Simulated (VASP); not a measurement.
Wanted: the native input for a VASP 6.6.1 run.

```
Task                   : single point
Functional             : r2SCAN
Potentials or basis    : VASP PAW PBE potentials, release 64 (Ga_d, As)
Cutoff                 : 550 eV
k mesh                 : 8 × 8 × 8
Occupations            : gaussian, width 0.02 eV
Spin                   : no spin polarisation
Dipole correction      : no
Further INCAR settings : ALGO = Normal; EDIFF = 1e-06; NBANDS = 16
```

The system is GaAs.

```
Ga As
1.0
     0.00000    2.83320    2.83320
     2.83320    0.00000    2.83320
     2.83320    2.83320    0.00000
Ga As
1 1
Direct
  0.00000 0.00000 0.00000
  0.25000 0.25000 0.25000
```

These files were run (other wordings do the same):

POSCAR

```
GaAs
1.0
    0.0000000000      2.8332037370      2.8332037370
    2.8332037370      0.0000000000      2.8332037370
    2.8332037370      2.8332037370      0.0000000000
Ga As
1 1
Direct
    0.0000000000      0.0000000000      0.0000000000
    0.2500000000      0.2500000000      0.2500000000
```

INCAR.step1

```
ALGO = Normal ; EDIFF = 1E-5
ENCUT = 550 ; GGA = PE
GGA_COMPAT = False ; ISMEAR = 0
LASPH = True ; LCHARG = False
LREAL = False ; LWAVE = True
NBANDS = 16 ; NELM = 120
PREC = Accurate ; SIGMA = 0.02
```

INCAR.step2

```
ALGO = Normal ; EDIFF = 1E-6
ENCUT = 550 ; GGA_COMPAT = False
ISIF = 2 ; ISMEAR = 0
ISTART = 1 ; LASPH = True
LCHARG = False ; LMIXTAU = True
LREAL = False ; LWAVE = False
METAGGA = R2SCAN ; NBANDS = 16
NELM = 120 ; PREC = Accurate
SIGMA = 0.02
```

KPOINTS

```
k-points
0
Gamma
  8 8 8
```

Potentials or basis: VASP PAW PBE potentials, release 64 (Ga_d, As).

Launch:

```console
$ cat potpaw_PBE.64/Ga_d/POTCAR potpaw_PBE.64/As/POTCAR > POTCAR
$ cp INCAR.step1 INCAR
$ mpirun -np 1 vasp_std > vasp.out
$ cp INCAR.step2 INCAR
$ mpirun -np 1 vasp_std > vasp.out
```

Results of the run:

```
Pressure               : 0.1 GPa
Band gap on the k mesh : 0.94 eV
```

Caveat: the PAW data sets were made with another functional, which shifts forces and pressure a little.

It took 92 s on 1 thread of Intel Xeon 8481C, with other jobs on the host, peak memory 0.19 GiB.
